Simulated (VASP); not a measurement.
# Ti: single point with PBE

The system is Ti.

```
Ti
1.0
     4.62490    0.00000    0.00000
    -2.31245    4.00528    0.00000
     0.00000    0.00000    2.83176
Ti
3
Cartesian
  0.0000 0.0000 0.0000
  0.0000 2.6702 1.4159
  2.3125 1.3351 1.4159
```

This isn't the form of Ti at room conditions, which is hcp.

* Program: VASP 6.6.1
* Task: single point
* Functional: PBE
* Potentials or basis: VASP PAW PBE potentials, release 64 (Ti_sv)
* Cutoff: 520 eV
* k mesh: 12 × 12 × 14
* Occupations: gaussian, width 0.15 eV
* Spin: no spin polarisation
* Dipole correction: no
* Further INCAR settings: ALGO = Fast; EDIFF = 1e-06; NBANDS = 25

* Pressure: -3.0 GPa
* Band gap on the k mesh: zero (bands 18 and 19 overlap by 0.24 eV)

Stress tensor (GPa, compression positive):
```
-3.60  0.00  0.00
 0.00 -3.60  0.00
 0.00  0.00 -1.89
```

Levels at points of the mesh, in eV from the Fermi level:
```
           k point  band 15  band 16  band 17  band 18  band 19  band 20  band 21  band 22
(0.00, 0.00, 0.00)    -0.70    -0.70    -0.60    -0.60    -0.07     0.63     1.27     1.27
(0.50, 0.00, 0.00)    -2.55    -0.38    -0.37    -0.34     0.07     0.49     1.02     1.12
(0.00, 0.00, 0.50)    -1.99    -1.67    -1.54    -1.54     1.02     1.02     1.24     1.24
(0.50, 0.00, 0.50)    -1.62    -1.10    -0.65    -0.55     0.38     0.83     0.91     1.04
```

Wall time 4.9 min on 1 thread of Intel(R) Xeon(R) 6975P-C (Granite Rapids), with other jobs on the host, peak memory 0.28 GiB.

Caveat: the cell stands under tension.
